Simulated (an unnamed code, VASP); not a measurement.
# One calculation of MgBe3S4, two programs

```xyz
8
Lattice="5.0792 0.0000 0.0000 0.0000 5.0792 0.0000 0.0000 0.0000 5.0792" Properties=species:S:1:pos:R:3 pbc="T T T"
Be    2.5396    0.0000    0.0000
Be    0.0000    2.5396    0.0000
Be    0.0000    0.0000    2.5396
S     3.8997    1.1794    1.1794
S     1.1794    3.8997    1.1794
S     1.1794    1.1794    3.8997
S     3.8997    3.8997    3.8997
Mg    2.5396    2.5396    2.5396
```

Alike in both runs: task single point; functional HSE06; k mesh 4 × 4 × 4; no spin polarisation.

|  | VASP | unnamed code |
| --- | --- | --- |
| version | VASP 6.6.1 | unnamed code |
| potentials or method | VASP PAW PBE potentials, release 64 (Be, S, Mg) | plane waves, PAW |
| plane-wave cutoff (eV) | 520 | 420 |
| occupations | gaussian, width 0.01 eV | fixed |
| valence electrons in the cell | 32 | 40 |

```csv
,VASP,unnamed code,unnamed code less VASP
gap on the k mesh at the Fermi level (eV),4.19,4.20,+0.006
pressure (GPa),-0.7,-0.6,+0.12
rms of the force components (eV/Å),0.023,0.023,-0.0004
```

VASP's potentials hold 32 valence electrons a cell and the unnamed code's 40, so a difference there can come from the potentials and not from the codes. The unnamed code's warnings: stress exchange threshold loose, stress scf threshold loose.

Run times:

- unnamed code: 27 s of wall time on 1 NVIDIA H100 GPU, with 2 threads of an AMD EPYC 7R13 (Zen 3).

Each time is that of a single run on a host shared with other jobs, which can slow it. A run may also have computed things that aren't shown. The unnamed code was a development build. These times show the scale of the cost.
